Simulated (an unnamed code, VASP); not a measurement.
## Two plane-wave programs on Ge3Te2S

```
CELL_PARAMETERS angstrom
9.95191 0.00000 0.00000
-4.97596 8.61861 0.00000
0.00000 0.00000 2.79088
ATOMIC_POSITIONS crystal
Ge 0.50000 0.00000 0.50000
Ge 0.00000 0.50000 0.50000
Ge 0.50000 0.50000 0.50000
Te 0.33333 0.66667 0.50000
Te 0.66667 0.33333 0.50000
S 0.00000 0.00000 0.50000
```

Alike in both runs: functional PBE; k mesh 6 × 6 × 14; occupations gaussian, width 0.1 eV; no spin polarisation.

The unnamed code relaxed the structure, and its values are those at the end. VASP's run is a single point on that final structure, the one shown.

```csv
,VASP,unnamed code
version,VASP 6.6.1,unnamed code
potentials or method,"VASP PAW PBE potentials, release 64 (Ge_d, Te, S)","scalar-relativistic, plane waves, PAW"
plane-wave cutoff (eV),520,420
valence electrons in the cell,60,80
```

```csv
,VASP,unnamed code,unnamed code less VASP
gap on the k mesh at the Fermi level (eV),none,none,-
pressure (GPa),0.0,0.0,+0.01
```

A gap of «none» marks a metal or a gap that the smearing closes. With one functional, cell and mesh, what is left measures potentials, basis and numerics. VASP's potentials hold 60 valence electrons a cell and the unnamed code's 80, so a difference there can come from the potentials and not from the codes.

Spin-orbit coupling is off throughout.

Run times:

- unnamed code: 288 s of wall time on 1 thread of an Intel Xeon at 2.7 GHz, started by `dft run input.yaml --threads 1 --pin off --max-ram 2560MiB --backend cpu --events-out ev --progress --plain --runs-dir out`.

Each time is that of a single run on a host shared with other jobs, which can slow it. The unnamed code's time covers its whole relaxation, of 6 steps. The unnamed code was a development build.
